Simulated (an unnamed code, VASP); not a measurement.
## HfC5: VASP beside the unnamed code

File INCAR:

```
SYSTEM = HfC5
ALGO     = Normal         ! electronic algorithm
EDIFF    = 1E-6           ! SCF threshold, eV
EDIFFG   = -0.04          ! ionic threshold
ENCUT    = 600            ! plane-wave cutoff, eV
GGA      = PE             ! functional
IBRION   = 2              ! ionic algorithm
ISIF     = 3              ! what is computed and relaxed
ISMEAR   = 0              ! smearing method
LASPH    = .TRUE.         ! aspherical terms in the spheres
LCHARG   = .FALSE.        ! write CHGCAR
LREAL    = .FALSE.        ! projectors in reciprocal space
LWAVE    = .FALSE.        ! write WAVECAR
NELM     = 60             ! most SCF steps
NSW      = 90             ! ionic steps
PREC     = Accurate       ! precision mode
SIGMA    = 0.1            ! smearing width, eV
```

File KPOINTS:

```
k-points
0
G
  6 6 6
  0 0 0
```

Contents of POSCAR:

```
HfC5
1.0
   -2.2039236204      2.9088871375      3.1997715136
    2.2039236204     -2.9088871375      3.1997715136
    2.2039236204      2.9088871375     -3.1997715136
Hf C
1 5
Direct
    0.5000000000      0.5000000000      0.0000000000
    0.1131828874      0.5000000000      0.6131828874
    0.8868171126      0.5000000000      0.3868171126
    0.2925373269      0.7925373269      0.5000000000
    0.7074626731      0.2074626731      0.5000000000
    0.5000000000      0.0000000000      0.5000000000
```

Input for the unnamed code:

```yaml
crystal:
  lattice:
    - [-2.2039236204, 2.9088871375, 3.1997715136]
    - [2.2039236204, -2.9088871375, 3.1997715136]
    - [2.2039236204, 2.9088871375, -3.1997715136]
  atoms:
    - { symbol: Hf, position: [0.5, 0.5, 0.0] }
    - { symbol: C, position: [0.1131828874, 0.5, 0.6131828874] }
    - { symbol: C, position: [0.8868171126, 0.5, 0.3868171126] }
    - { symbol: C, position: [0.2925373269, 0.7925373269, 0.5] }
    - { symbol: C, position: [0.7074626731, 0.2074626731, 0.5] }
    - { symbol: C, position: [0.5, 0.0, 0.5] }
basis:
  ecutwfc: 420
kpoints:
  mp_grid: { grid: [6, 6, 6] }
hamiltonian:
  xc: pbe
scf:
  occupations: { method: gaussian, width: 0.1 }
  lower_state_search: "off"
output:
  forces: true
  stress: true
  eigenvalues: true
relax:
  adjacent_minimum: "off"
  f_tol: 0.04
  max_steps: 70
  cell: { stress_tol: 0.4 }
```

Alike in both runs: task relaxation of cell and atoms; functional PBE; k mesh 6 × 6 × 6; occupations gaussian, width 0.1 eV; no spin polarisation.

```csv
,VASP,unnamed code
version,VASP 6.6.1,unnamed code
potentials or method,"VASP PAW PBE potentials, release 64 (Hf_pv, C)","scalar-relativistic, plane waves, PAW"
plane-wave cutoff (eV),600,420
valence electrons in the cell,30,46
```

The unnamed code gave:

```
gap on the k mesh at the Fermi level, each at its own relaxed structure (eV)  : none
relaxed volume (Å³/atom)                                                      : 13.72
relaxed length of the cell vector where the two differ most in proportion (Å) : 4.863
```

Q: Which values does VASP return?

A: gap on the k mesh at the Fermi level, each at its own relaxed structure (eV): none; relaxed volume (Å³/atom): 13.65; relaxed length of the cell vector where the two differ most in proportion (Å): 4.855.

A gap of «none» marks a metal or a gap that the smearing closes. VASP's potentials hold 30 valence electrons a cell and the unnamed code's 46, so a difference there can come from the potentials and not from the codes.

Spin-orbit coupling is off throughout.

Run times:

- unnamed code: 16 s of wall time on 1 thread of an Intel Xeon Platinum 8488C (Sapphire Rapids), started by `dft run input.yaml --threads 1 --pin off --max-ram 2560MiB --backend cpu --events-out ev --progress --plain --runs-dir out`.

Each run was timed once on a shared host, so it is rough. The unnamed code's time covers its whole relaxation, of 4 steps. The unnamed code was a development build.
